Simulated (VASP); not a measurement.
SiGe: single point with PBE+D3(BJ)

The system is SiGe, a slab with vacuum.

```xyz
4
Lattice="3.9207 0.0000 0.0000 -1.9603 3.3954 0.0000 0.0000 0.0000 18.6760" Properties=species:S:1:pos:R:3 pbc="T T T"
Si    0.0000    2.2636    5.0880
Si   -2.9405    5.0931    9.8760
Ge    1.9603    1.1318    4.5000
Ge   -0.9802    3.9613    9.2880
```

```
Program                : VASP 6.6.1
Task                   : single point
Functional             : PBE
Dispersion             : D3(BJ)
Potentials or basis    : VASP PAW PBE potentials, release 64 (Si, Ge_d)
Cutoff                 : 410 eV
k mesh                 : 9 × 9 × 1
Occupations            : gaussian, width 0.1 eV
Spin                   : no spin polarisation
Dipole correction      : yes
Further INCAR settings : ALGO = Normal; EDIFF = 1e-06; NBANDS = 26; NELMDL = -8
```

The largest force is 0.102 eV/Å, the band gap on the k mesh is 0.35 eV, direct and the dispersion energy per atom is -0.212 eV.

Forces in eV/Å, atoms in the order of the input:
```
Si  -0.004 -0.003  0.102
Si  -0.005 -0.003 -0.042
Ge   0.008  0.005  0.042
Ge   0.002  0.001 -0.102
```

Levels at points of the mesh, in eV from the valence-band top:
| k point | band 16 | band 17 | band 18 | band 19 | band 20 | band 21 |
| --- | --- | --- | --- | --- | --- | --- |
| (0.00, 0.00, 0.00) | -0.63 | -0.60 | -0.60 | 1.45 | 1.46 | 2.28 |

Wall time 99 s on 1 thread of Intel(R) Xeon(R) 6975P-C (Granite Rapids) (shared host), peak memory 0.35 GiB.
